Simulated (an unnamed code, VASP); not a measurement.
Two plane-wave programs on CsGaAg2

```
Cs Ga Ag
1.0
     2.01792    1.16505    7.10090
    -2.01792    1.16505    7.10090
     0.00000   -2.33009    7.10090
Cs Ga Ag
1 1 2
Direct
  0.00000 0.00000 0.00000
  0.50000 0.50000 0.50000
  0.22200 0.22200 0.22200
  0.77800 0.77800 0.77800
```

Alike in both runs: task relaxation of cell and atoms; functional PBE; k mesh 6 × 6 × 6; occupations gaussian, width 0.1 eV; no spin polarisation.

```csv
,VASP,unnamed code
version,VASP 6.6.1,unnamed code
potentials or method,"VASP PAW PBE potentials, release 64 (Cs_sv, Ga_d, Ag), cutoff 600 eV","scalar-relativistic, plane waves, PAW"
valence electrons in the cell,44,60
```

The unnamed code gave:

- gap on the k mesh at the Fermi level, each at its own relaxed structure (eV): none
- relaxed volume (Å³/atom): 32.23
- relaxed cell length with the largest relative difference (Å): 7.292

Task: Which values does VASP return?

Result: gap on the k mesh at the Fermi level, each at its own relaxed structure (eV): none; relaxed volume (Å³/atom): 32.39; relaxed cell length with the largest relative difference (Å): 7.299.

A gap of «none» marks a metal or a gap that the smearing closes. VASP's potentials hold 44 valence electrons a cell and the unnamed code's 60, so a difference there can come from the potentials and not from the codes.

Spin-orbit coupling is off throughout. Noted on VASP's run: the volume moved by over 15 %.

How long it took:

- unnamed code: 75 s of wall time on 1 thread of an Arm Neoverse V2, started by `dft run input.yaml --threads 1 --pin off --max-ram 2560MiB --backend cpu --events-out ev --progress --plain --runs-dir out`.

Each time is that of a single run on a host shared with other jobs, which can slow it. The unnamed code's time covers its whole relaxation, of 11 steps. The unnamed code was a development build.
